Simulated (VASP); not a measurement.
Input of a VASP 6.6.1 run:

INCAR

```
SYSTEM = Ti
  PREC = Accurate
  ENCUT = 550
  EDIFF = 1E-8
  ISMEAR = -1
  SIGMA = 0.15
  LREAL = .False.
  LASPH = .True.
  NELM = 300
  ALGO = All
  ISIF = 2
  LWAVE = .False.
  LCHARG = .True.
  GGA = PE
  IBRION = 8
  NSW = 1
  GGA_COMPAT = .False.
  ISEARCH = 1
  KPAR = 4
```

File KPOINTS:

```
Automatic mesh
0
Gamma
  15 15 8
  0 0 0
```

File POSCAR:

```
Ti
1.0
    2.9402633835      0.0000000000      0.0000000000
   -1.4701316917      2.5463427839      0.0000000000
    0.0000000000      0.0000000000      4.6638124897
Ti
2
Direct
    0.3333333333      0.6666666667      0.2500000000
    0.6666666667      0.3333333333      0.7500000000
```

Potentials or basis: VASP PAW PBE potentials, release 64 (Ti_sv).

Run with:

```bash
$ cat potpaw_PBE.64/Ti_sv/POTCAR > POTCAR
$ mpirun -np 4 vasp_std > vasp.out
```

(1) What does it give for the highest phonon frequency at Γ?

## Answers

(1) 197 cm⁻¹.

Cost: the PBE phonon run behind this took 7.2 min (wall time) on 4 MPI ranks of Intel Xeon Platinum 8488C (Sapphire Rapids). The host was shared with other jobs, which can slow a run.
